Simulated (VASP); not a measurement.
Input of a VASP 6.6.1 run:

Contents of INCAR:

```
SYSTEM = ScIr
PREC = Accurate
ENCUT = 520
EDIFF = 1E-7
ISMEAR = -1
SIGMA = 0.05
LREAL = .False.
LASPH = .True.
NELM = 60
ALGO = Normal
ISIF = 2
LWAVE = .False.
LCHARG = .False.
NBANDS = 17
```

File KPOINTS:

```
regular mesh
0
Gamma
  9 9 9
  0 0 0
```

Contents of POSCAR:

```
ScIr
1.0
    3.2060000000      0.0000000000      0.0000000000
    0.0000000000      3.2060000000      0.0000000000
    0.0000000000      0.0000000000      3.2060000000
Sc Ir
1 1
Direct
    0.4100000000      0.4100000000      0.4100000000
    0.0900000000      0.0900000000      0.0900000000
```

Potentials or basis: VASP PAW LDA potentials, release 64 (Sc_sv, Ir).

Launch:

```console
$ cat potpaw_LDA.64/Sc_sv/POTCAR potpaw_LDA.64/Ir/POTCAR > POTCAR
$ mpirun -np 1 vasp_std > vasp.out
```

(1) What does it give for the band gap on the k mesh?

(2) Predict the largest force.

(3) Estimate the pressure.

Answers

(1) zero (bands 10 and 11 overlap by 0.91 eV).

(2) 21.407 eV/Å.

(3) 73.8 GPa.

Caveat: the cell differs from its parent crystal (shortest bond scaled by 0.64); atoms lie so close that the PAW spheres overlap strongly, which falsifies energies and pressures; the cell stands under pressure; spin-orbit coupling is left out, which moves the levels of the heavy elements; forces of over 1 eV/Å act on the atoms, so gaps and moduli don't describe the material at rest.

The LDA single point behind this (2 atoms in its input) took 42 s (wall time) on one MPI rank of AMD EPYC 7R13 (Zen 3). The host was shared with other jobs, which can slow a run.
